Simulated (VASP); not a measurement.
# AsSe3 (P-3) in VASP: single point with PBE

Aim: the single point of AsSe3 with PBE.

Everything below comes from runs of VASP 6.6.1. Logs are shortened: lines on timing, memory, paths and dates and some standing lists are left out, and cuts for length are marked.

## 1. The cell of the first run

It takes space group P-3 (No. 147, trigonal). The conventional cell has a = 7.851 Å, b = 7.851 Å, c = 4.893 Å, α = 90.00°, β = 90.00°, γ = 120.00°. As (site symmetry 3) has 3 Se at 2.51 Å within 3.3 Å. Se (site symmetry 1) has 1 Se at 2.38 Å and 1 As at 2.51 Å within 3.2 Å.

## 2. Single point, PBE

INCAR reads:

```
PREC     = Accurate       # precision mode
ENCUT    = 500            # plane-wave cutoff, eV
EDIFF    = 1E-6           # SCF threshold, eV
ISMEAR   = 0              # smearing method
SIGMA    = 0.2            # smearing width, eV
LREAL    = False          # projectors in reciprocal space
LASPH    = True           # aspherical terms in the spheres
NELM     = 120            # most SCF steps
ALGO     = Normal         # electronic algorithm
ISIF     = 2              # what is computed and relaxed
LWAVE    = False          # write WAVECAR
LCHARG   = False          # write CHGCAR
GGA      = PE             # functional
NBANDS   = 33             # bands
GGA_COMPAT= False
```

KPOINTS reads:

```
Automatic mesh
0
Gamma
  3 3 3
```

POSCAR reads:

```
AsSe3
1.0
    7.8507948534      0.0000000000      0.0000000000
   -3.9253974267      6.7989877830      0.0000000000
    0.0000000000      0.0000000000      4.8928039522
As Se
2 6
Direct
    0.3333333333      0.6666666667      0.6128664965
    0.6666666667      0.3333333333      0.3871335035
    0.4010941631      0.3662085833      0.1489761435
    0.5989058369      0.6337914167      0.8510238565
    0.3662085833      0.9651144202      0.8510238565
    0.6337914167      0.0348855798      0.1489761435
    0.0348855798      0.4010941631      0.8510238565
    0.9651144202      0.5989058369      0.1489761435
```

Potentials or basis: VASP PAW PBE potentials, release 64 (As, Se).

Run with:

```
cat potpaw_PBE.64/As/POTCAR potpaw_PBE.64/Se/POTCAR > POTCAR
mpirun -np 1 vasp_std > vasp.out
```

OUTCAR:

```text
PREC = Accurate
   ENCUT = 500
   EDIFF = 1E-6
   ISMEAR = 0
   LREAL = False
   LASPH = True
   NELM = 120
   ISIF = 2
   GGA = PE

 ion  position               nearest neighbor table
   1  0.333  0.667  0.613-   5 2.51   7 2.51   4 2.51
   2  0.667  0.333  0.387-   6 2.51   8 2.51   3 2.51
   3  0.401  0.366  0.149-   4 2.38   2 2.51
   4  0.599  0.634  0.851-   3 2.38   1 2.51
   5  0.366  0.965  0.851-   6 2.38   1 2.51
   6  0.634  0.035  0.149-   5 2.38   2 2.51
   7  0.035  0.401  0.851-   8 2.38   1 2.51
   8  0.965  0.599  0.149-   7 2.38   2 2.51

  LATTYP: Found a hexagonal cell.
 ALAT       =     7.8507948534
 C/A-ratio  =     0.6232240230

  Lattice vectors:

 A1 = (   7.8507948534,   0.0000000000,   0.0000000000)
 A2 = (  -3.9253974267,   6.7989877830,   0.0000000000)
 A3 = (   0.0000000000,   0.0000000000,   4.8928039522)

Analysis of symmetry for initial positions (statically):
=====================================================================
 Subroutine PRICEL returns:
 Original cell was already a primitive cell.

 Routine SETGRP: Setting up the symmetry group for a
 hexagonal supercell.

 Subroutine GETGRP returns: Found  6 space group operations
 (whereof  6 operations were pure point group operations)
 out of a pool of 24 trial point group operations.

The static configuration has the point symmetry S_6 .

Analysis of symmetry for dynamics (positions and initial velocities):
=====================================================================
 Subroutine PRICEL returns:
 Original cell was already a primitive cell.

 Routine SETGRP: Setting up the symmetry group for a
 hexagonal supercell.

 Subroutine GETGRP returns: Found  6 space group operations
 (whereof  6 operations were pure point group operations)
 out of a pool of 24 trial point group operations.

The dynamic configuration has the point symmetry S_6 .

 Subroutine INISYM returns: Found  6 space group operations
 (whereof  6 operations are pure point group operations),
 and found     1 'primitive' translations

----------------------------------------------------------------------------------------

                                     Primitive cell

  volume of cell :     261.1654

  direct lattice vectors                    reciprocal lattice vectors
     7.850794853  0.000000000  0.000000000     0.127375638  0.073540359  0.000000000
    -3.925397427  6.798987783  0.000000000     0.000000000  0.147080717  0.000000000
     0.000000000  0.000000000  4.892803952     0.000000000  0.000000000  0.204381784

  length of vectors
     7.850794853  7.850794853  4.892803952     0.147080717  0.147080717  0.204381784

  position of ions in fractional coordinates (direct lattice)
     0.333333333  0.666666667  0.612866496
     0.666666667  0.333333333  0.387133504
     0.401094163  0.366208583  0.148976144
     0.598905837  0.633791417  0.851023856
     0.366208583  0.965114420  0.851023856
     0.633791417  0.034885580  0.148976144
     0.034885580  0.401094163  0.851023856
     0.965114420  0.598905837  0.148976144

  ion indices of the primitive-cell ions
   primitive index   ion index
                 1           1
                 2           2
                 3           3
                 4           4
                 5           5
                 6           6
                 7           7
                 8           8

----------------------------------------------------------------------------------------

 KPOINTS: Automatic mesh

Automatic generation of k-mesh.
 Grid dimensions read from file:
 generate k-points for:    3    3    3

 Generating k-lattice:

  Cartesian coordinates                     Fractional coordinates (reciprocal lattice)
     0.042458546  0.024513453  0.000000000     0.333333333 -0.000000000  0.000000000
     0.000000000  0.049026906  0.000000000     0.000000000  0.333333333  0.000000000
     0.000000000  0.000000000  0.068127261     0.000000000  0.000000000  0.333333333

  Length of vectors
     0.049026906  0.049026906  0.068127261

  Shift w.r.t. Gamma in fractional coordinates (k-lattice)
     0.000000000  0.000000000  0.000000000

 Subroutine IBZKPT returns following result:
 ===========================================

 Found      8 irreducible k-points:

 Following reciprocal coordinates:
            Coordinates               Weight
  0.000000  0.000000  0.000000      1.000000
  0.333333  0.000000  0.000000      6.000000
  0.333333  0.333333  0.000000      2.000000
  0.000000  0.000000  0.333333      2.000000
  0.333333  0.000000  0.333333      6.000000
  0.000000  0.333333  0.333333      6.000000
  0.333333  0.333333  0.333333      2.000000
 -0.333333 -0.333333  0.333333      2.000000
   k-points           NKPTS =      8   k-points in BZ     NKDIM =      8   number of bands    NBANDS=     33
   number of dos      NEDOS =    301   number of ions     NIONS =      8
   total plane-waves  NPLWV = 129600
   dimension x,y,z NGX =    60 NGY =   60 NGZ =   36
   dimension x,y,z NGXF=   120 NGYF=  120 NGZF=   72
   ions per type =               2   6
   NGX,Y,Z   is equivalent  to a cutoff of  12.71, 12.71, 12.23 a.u.
   NGXF,Y,Z  is equivalent  to a cutoff of  25.41, 25.41, 24.46 a.u.
 SYSTEM =  unknown system
   PREC   = accura    normal or accurate (medium, high low for compatibility)
   ISTART =      0    job   : 0-new  1-cont  2-samecut
   ICHARG =      2    charge: 1-file 2-atom 10-const
   ISPIN  =      1    spin polarized calculation?
   LNONCOLLINEAR =      F non collinear calculations
   LSORBIT =      F    spin-orbit coupling
   LASPH  =      T    aspherical Exc in radial PAW
   ENCUT  =  500.0 eV  36.75 Ry    6.06 a.u.  14.31 14.31  8.92*2*pi/ulx,y,z
   NELM   =    120;   NELMIN=  2; NELMDL= -5     # of ELM steps
   EDIFF  = 0.1E-05   stopping-criterion for ELM
   LREAL  =      F    real-space projection
   EDIFFG = 0.1E-04   stopping-criterion for IOM
   NSW    =      0    number of steps for IOM
   IBRION =     -1    ionic relax: 0-MD 1-quasi-New 2-CG
   NFREE  =      0    steps in history (QN), initial steepest desc. (CG)
   ISIF   =      2    stress and relaxation
   ISYM   =      2    0-nonsym 1-usesym 2-fastsym
   POTIM  = 0.5000    time-step for ionic-motion
   TEBEG  =    0.0;   TEEND  =   0.0 temperature during run
   PSTRESS=    0.0 pullay stress
   NELECT =      46.0000    total number of electrons
   NUPDOWN=      -1.0000    fix difference up-down
   EMIN   =  10.00;   EMAX   =-10.00  energy-range for DOS
   EFERMI =   0.00;   METHOD = LEGACY
   ISMEAR =     0;   SIGMA  =   0.20  broadening in eV -4-tet -1-fermi 0-gaus
   EFERMI_NEDOS =   21; number of points for ismear=-14 and -15
   IALGO  =     38    algorithm
   IMIX   =      4    mixing-type and parameters
     AMIX     =   0.40;   BMIX     =  1.00
     AMIX_MAG =   1.60;   BMIX_MAG =  1.00
  volume/ion in A,a.u.               =      32.65       220.30
  Fermi-wavevector in a.u.,A,eV,Ry     =   0.917675  1.734154 11.457838  0.842127
  Thomas-Fermi vector in A             =   2.042671
   LORBIT       =      0    0 simple, 1 ext, 2 COOP (PROOUT), +10 PAW based schemes
   GGA     = PE    functional components
   LHFCALC =     F    Hartree Fock is set to
   AEXX    =    0.0000 exact exchange contribution
   IVDW    =     0    specifies the selected vdW correction
   LEPSILON=     F    determine dielectric tensor
   LRPA    =     F    only Hartree local field effects (RPA)
 non-spin polarized calculation
 Gauss-broadening in eV      SIGMA  =   0.20
  energy-cutoff  :      500.00
  volume of cell :      261.17
 maximum number of plane-waves:      6690
 NGX is ok and might be reduce to    60

 number of electron      45.9999999 magnetization

 Free energy of the ion-electron system (eV)
  ---------------------------------------------------
  ext. energy  EPLUGINS =         0.00000000
  ---------------------------------------------------
  free energy    TOTEN  =       -29.75480363 eV

  energy without entropy =      -29.74134875  energy(sigma->0) =      -29.74807619

 E-fermi :   1.8976     XC(G=0):  -7.8030

 val. band max:        1.6194872344   @ k =   0.0000   0.3333   0.3333
 cond. band min:       2.0888418650   @ k =   0.3333   0.3333   0.3333
 fundamental gap:      0.4693546306
 Fermi energy:         1.8976309866

 k-point     1 :       0.0000    0.0000    0.0000
  band No.  band energies     occupation
      1     -13.6303      2.00000
      2     -12.5582      2.00000
      3     -12.5582      2.00000
      4     -11.2386      2.00000
      5     -10.1678      2.00000
      6     -10.1678      2.00000
[... 25 lines left out ...]
     32       5.4018      0.00000
     33       6.5274      0.00000

 k-point     2 :       0.3333    0.0000    0.0000
  band No.  band energies     occupation
      1     -13.4719      2.00000
      2     -12.9051      2.00000
      3     -12.5734      2.00000
      4     -10.8849      2.00000
      5     -10.2879      2.00000
      6     -10.1355      2.00000
[... 25 lines left out ...]
     32       5.7073      0.00000
     33       6.4866      0.00000
[... 178 lines left out ...]
     32       4.7777      0.00000
     33       7.3008      0.00000

 k-point     8 :      -0.3333   -0.3333    0.3333
  band No.  band energies     occupation
      1     -13.0758      2.00000
      2     -13.0758      2.00000
      3     -12.5130      2.00000
      4     -10.8022      2.00000
      5     -10.8022      2.00000
      6     -10.1803      2.00000
[... 25 lines left out ...]
     32       5.3957      0.00000
     33       6.8205      0.00000

------------------------ aborting loop because EDIFF is reached ----------------------------------------

  FORCE on cell =-STRESS in cart. coord.  units (eV):
  Direction    XX          YY          ZZ          XY          YZ          ZX
  --------------------------------------------------------------------------------------
  -------------------------------------------------------------------------------------
  Total        0.2755206      0.2755206     -0.2957603      0.0000022     -0.0000000      0.0000000
  in kB        1.6902421      1.6902421     -1.8144074      0.0000136     -0.0000000      0.0000000
  external PRESSURE =       0.5220256 kB  Pullay stress =       0.0000000 kB

 VOLUME and BASIS-vectors are now :
 -----------------------------------------------------------------------------
  energy-cutoff  :      500.00
  volume of cell :      261.17
      direct lattice vectors                 reciprocal lattice vectors
     7.850794853  0.000000000  0.000000000     0.127375638  0.073540359  0.000000000
    -3.925397427  6.798987783  0.000000000     0.000000000  0.147080717  0.000000000
     0.000000000  0.000000000  4.892803952     0.000000000  0.000000000  0.204381784

 POSITION                                       TOTAL-FORCE (eV/Angst)
 -----------------------------------------------------------------------------------
     -0.00000      4.53266      2.99864         0.000000     -0.000000      0.027425
      3.92540      2.26633      1.89417        -0.000000     -0.000000     -0.027425
      1.71139      2.48985      0.72891         0.015919     -0.067605     -0.046298
      2.21400      4.30914      4.16389        -0.015919      0.067605      0.046298
     -0.91343      6.56180      4.16389        -0.050589     -0.047589      0.046298
      4.83883      0.23719      0.72891         0.050589      0.047589     -0.046298
     -1.30057      2.72703      4.16389         0.066508     -0.020016      0.046298
      5.22597      4.07195      0.72891        -0.066508      0.020016     -0.046298
 -----------------------------------------------------------------------------------
    total drift:                               -0.000000      0.000000     -0.000000

  FREE ENERGIE OF THE ION-ELECTRON SYSTEM (eV)
  ---------------------------------------------------
  free  energy   TOTEN  =       -29.7548036308 eV

  energy  without entropy=      -29.7413487527  energy(sigma->0) =      -29.74807619
```

Wall time 2.2 min (1 thread of Intel Xeon 8481C, shared host); peak memory 0.35 GiB.

What came out:

* Free energy: -29.7548 eV
* Pressure: 0.1 GPa
* Largest force: 0.083 eV/Å
* Band gap on the k mesh: 0.47 eV (least direct gap 0.49 eV)

Forces on the atoms (eV/Å):
```
As   0.000  0.000  0.027
As   0.000  0.000 -0.027
Se   0.016 -0.068 -0.046
Se  -0.016  0.068  0.046
Se  -0.051 -0.048  0.046
Se   0.051  0.048 -0.046
Se   0.067 -0.020  0.046
Se  -0.067  0.020 -0.046
```

Stress tensor (GPa, compression positive):
```
 0.17  0.00  0.00
 0.00  0.17  0.00
 0.00  0.00 -0.18
```

Caveat: the k points lie up to 0.43 Å⁻¹ apart.
